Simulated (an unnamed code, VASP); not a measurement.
# Ir: VASP beside the unnamed code

Contents of POSCAR:

```
Ir
1.0
    2.7875843874      0.0000000000      0.0000000000
   -1.3937921937      2.4141188946      0.0000000000
    0.0000000000      0.0000000000      4.5210110761
Ir
2
Direct
    0.3333333333      0.6666666667      0.2500000000
    0.6666666667      0.3333333333      0.7500000000
```

File INCAR.step1:

```
PREC = Accurate ; ENCUT = 620
ISMEAR = -1 ; SIGMA = 0.05
LREAL = F ; LASPH = T
NELM = 120 ; NBANDS = 24
GGA = PE ; ALGO = Normal
EDIFF = 1E-5 ; LWAVE = T
LCHARG = F ; GGA_COMPAT = F
```

Contents of INCAR.step2:

```
PREC = Accurate ; ENCUT = 620
EDIFF = 1E-6 ; ISMEAR = -1
SIGMA = 0.05 ; LREAL = F
LASPH = T ; NELM = 120
ALGO = Normal ; ISIF = 2
LWAVE = F ; LCHARG = T
METAGGA = R2SCAN ; LMIXTAU = T
LELF = T ; LVHAR = T
NBANDS = 24 ; ISTART = 1
GGA_COMPAT = F
```

KPOINTS

```
regular mesh
0
Gamma
  11 11 6
```

The input input.yaml:

```yaml
crystal:
  lattice:
    - [2.7875843874, 0.0, 0.0]
    - [-1.3937921937, 2.4141188946, 0.0]
    - [0.0, 0.0, 4.5210110761]
  atoms:
    - { symbol: Ir, position: [0.3333333333, 0.6666666667, 0.25] }
    - { symbol: Ir, position: [0.6666666667, 0.3333333333, 0.75] }
hamiltonian:
  xc: r2scan
  pseudopotentials: { kind: paw }
kpoints:
  mp_grid: { grid: [11, 11, 6] }
scf:
  occupations: { method: fermi_dirac, width: 0.05 }
output:
  forces: true
  stress: true
  eigenvalues: true
```

Alike in both runs: task single point; functional r2SCAN; k mesh 11 × 11 × 6; occupations fermi-dirac, width 0.05 eV; no spin polarisation.

|  | VASP | unnamed code |
| --- | --- | --- |
| version | VASP 6.6.1 | unnamed code |
| potentials or method | VASP PAW PBE potentials, release 64 (Ir_sv_GW) | unnamed-code PAW |
| plane-wave cutoff (eV) | 620 | 500 |
| valence electrons in the cell | 34 | 34 |

VASP gave:

```
gap on the k mesh at the Fermi level (eV)                     : none
pressure (GPa)                                                : -21.1
traceless stress, the component that is largest in VASP (GPa) : -0.54
```

Q: Which values does the unnamed code return?

A: gap on the k mesh at the Fermi level (eV): none; pressure (GPa): -20.3; traceless stress, the component that is largest in VASP (GPa): -0.53.

VASP's potentials were made for PBE, not for r2SCAN. A gap of «none» marks a metal or a gap that the smearing closes.

Spin-orbit coupling is off throughout.

Run times:

|  | VASP | unnamed code |
| --- | --- | --- |
| wall time | not given | 5 s |
| run on | 1 core | 1 thread |
| processor | Intel Xeon Platinum 8375C (Ice Lake) | Intel Xeon at 2.3 GHz |
| launch command | `mpirun -np 1 vasp_std > vasp.out` | `dft run input.yaml --threads 1 --pin off --max-ram 3584MiB --backend cpu --events-out ev --progress --plain --runs-dir out` |

Each time is that of a single run on a host shared with other jobs, which can slow it. A run may also have computed things that aren't shown. The unnamed code was a development build. These times show the scale of the cost.
